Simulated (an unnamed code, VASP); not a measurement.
# Al4CoNi3 in VASP and in the unnamed code

```
Al Co Ni
1.0
     2.86055    0.00000    0.00000
     0.00000    2.86055    0.00000
     0.00000    0.00000   11.73708
Al Co Ni
4 1 3
Direct
  0.00000 0.00000 0.62133
  0.00000 0.00000 0.87397
  0.00000 0.00000 0.12603
  0.00000 0.00000 0.37867
  0.50000 0.50000 0.50000
  0.50000 0.50000 0.74748
  0.50000 0.50000 0.00000
  0.50000 0.50000 0.25252
```

Alike in both runs: functional PBE; k mesh 6 × 6 × 2; occupations gaussian, width 0.1 eV; collinear spin.

The unnamed code relaxed the structure, and its values are those at the end. VASP's run is a single point on that final structure, the one shown.

```csv
,VASP,unnamed code
version,VASP 6.6.1,unnamed code
potentials or method,"VASP PAW PBE potentials, release 64 (Al, Co, Ni)","scalar-relativistic, plane waves, PAW"
plane-wave cutoff (eV),520,420
valence electrons in the cell,51,83
```

|  | VASP | unnamed code | unnamed code less VASP |
| --- | --- | --- | --- |
| gap on the k mesh at the Fermi level (eV) | none | none | - |
| pressure (GPa) | 0.0 | 0.0 | -0.01 |
| rms of the force components (eV/Å) | 0.006 | 0.004 | -0.0013 |
| net moment per atom (μB) | 0.05 | 0.05 | 0.000 |
| size of the moment on the site where the two differ most (μB) | 0.43 | 0.45 | +0.010 |

Site moments also hang on the region over which each program counts them. A gap of «none» marks a metal or a gap that the smearing closes. VASP's potentials hold 51 valence electrons a cell and the unnamed code's 83, so a difference there can come from the potentials and not from the codes. The unnamed code's warnings: seeded moment not kept.

The k mesh is coarse, so the values compare programs but aren't converged.

Time and hardware:

- unnamed code: 72 s of wall time on 1 thread of an Intel Xeon 6975P-C (Granite Rapids), started by `dft run input.yaml --threads 1 --pin off --max-ram 2560MiB --backend cpu --events-out ev --progress --plain --runs-dir out`.

Each time is that of a single run on a host shared with other jobs, which can slow it. The unnamed code's time covers its whole relaxation, of 5 steps. The unnamed code was a development build.
